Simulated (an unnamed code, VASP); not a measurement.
This is a calculation of ZrB for VASP 6.6.1.

POSCAR

```
ZrB
1.0
    0.0000000000      2.3250000000      2.3250000000
    2.3250000000      0.0000000000      2.3250000000
    2.3250000000      2.3250000000      0.0000000000
Zr B
1 1
Direct
    0.0000000000      0.0000000000      0.0000000000
    0.5000000000      0.5000000000      0.5000000000
```

The input INCAR.step1:

```
PREC     = Accurate       # precision mode
ENCUT    = 600            # plane-wave cutoff, eV
EDIFF    = 1E-5           # SCF threshold, eV
ISMEAR   = -1             # smearing method
SIGMA    = 0.05           # smearing width, eV
LREAL    = F              # projectors in reciprocal space
LASPH    = T              # aspherical terms in the spheres
NELM     = 60             # most SCF steps
ALGO     = Normal         # electronic algorithm
LWAVE    = T              # write WAVECAR
LCHARG   = F              # write CHGCAR
GGA      = PE             # functional
NBANDS   = 14             # bands
```

The input INCAR.step2:

```
PREC     = Accurate       # precision mode
ENCUT    = 600            # plane-wave cutoff, eV
EDIFF    = 1E-6           # SCF threshold, eV
ISMEAR   = -1             # smearing method
SIGMA    = 0.05           # smearing width, eV
LREAL    = F              # projectors in reciprocal space
LASPH    = T              # aspherical terms in the spheres
NELM     = 60             # most SCF steps
ALGO     = Normal         # electronic algorithm
ISIF     = 3              # what is computed and relaxed
LWAVE    = F              # write WAVECAR
LCHARG   = F              # write CHGCAR
GGA      = PE             # functional
LHFCALC  = T              # exact exchange
HFSCREEN = 0.2079         # screening, 1/A
PRECFOCK = Normal       
IBRION   = 2              # ionic algorithm
NSW      = 60             # ionic steps
EDIFFG   = -0.01          # ionic threshold
ISTART   = 1
```

Contents of KPOINTS:

```
regular mesh
0
Gamma
  5 5 5
```

Potentials or basis: VASP PAW PBE potentials, release 64 (Zr_sv, B).

Command:

```bash
$ cat potpaw_PBE.64/Zr_sv/POTCAR potpaw_PBE.64/B/POTCAR > POTCAR
$ cp INCAR.step1 INCAR
$ mpirun -np 1 vasp_std > vasp.out
$ cp INCAR.step2 INCAR
$ mpirun -np 1 vasp_std > vasp.out
```

Problem. Set up the same calculation for the unnamed code. Potentials there: unnamed-code PAW.

Solution. As run (the cutoff follows the program's own potentials):

The input input:

```
crystal:
  lattice:
    - [0.0, 2.325, 2.325]
    - [2.325, 0.0, 2.325]
    - [2.325, 2.325, 0.0]
  atoms:
    - { symbol: Zr, position: [0.0, 0.0, 0.0] }
    - { symbol: B, position: [0.5, 0.5, 0.5] }
hamiltonian:
  xc: hse06
  pseudopotentials: { kind: paw }
kpoints:
  mp_grid: { grid: [5, 5, 5] }
scf:
  occupations: { method: fermi_dirac, width: 0.05 }
output:
  forces: true
  stress: true
  eigenvalues: true
relax:
  f_tol: 0.01
  max_steps: 40
  cell: { stress_tol: 0.05 }
```

Both were run:

|  | VASP | unnamed code | unnamed code less VASP |
| --- | --- | --- | --- |
| gap on the k mesh at the Fermi level, each at its own relaxed structure (eV) | none | none | - |
| relaxed volume (Å³/atom) | 14.64 | 14.64 | -0.003 |
| relaxed cell length with the largest relative difference (Å) | 3.460 | 3.460 | -0.0002 |

A gap of «none» marks a metal or a gap that the smearing closes.

The k mesh is coarse, so the values compare programs but aren't converged. Noted on VASP's run: the volume moved by over 15 %. Noted on the unnamed code's run: the volume moved by over 15 %; the plane-wave basis is chosen anew once the cell has moved, so the energies of steps on either side of that aren't comparable.

Run times:

- unnamed code: 48 s of wall time on 1 NVIDIA H100 GPU, with 2 threads of an AMD EPYC 7R13 (Zen 3).

Each time is that of a single run on a host shared with other jobs, which can slow it. The unnamed code's time covers its whole relaxation, of 7 steps. The unnamed code was a development build.
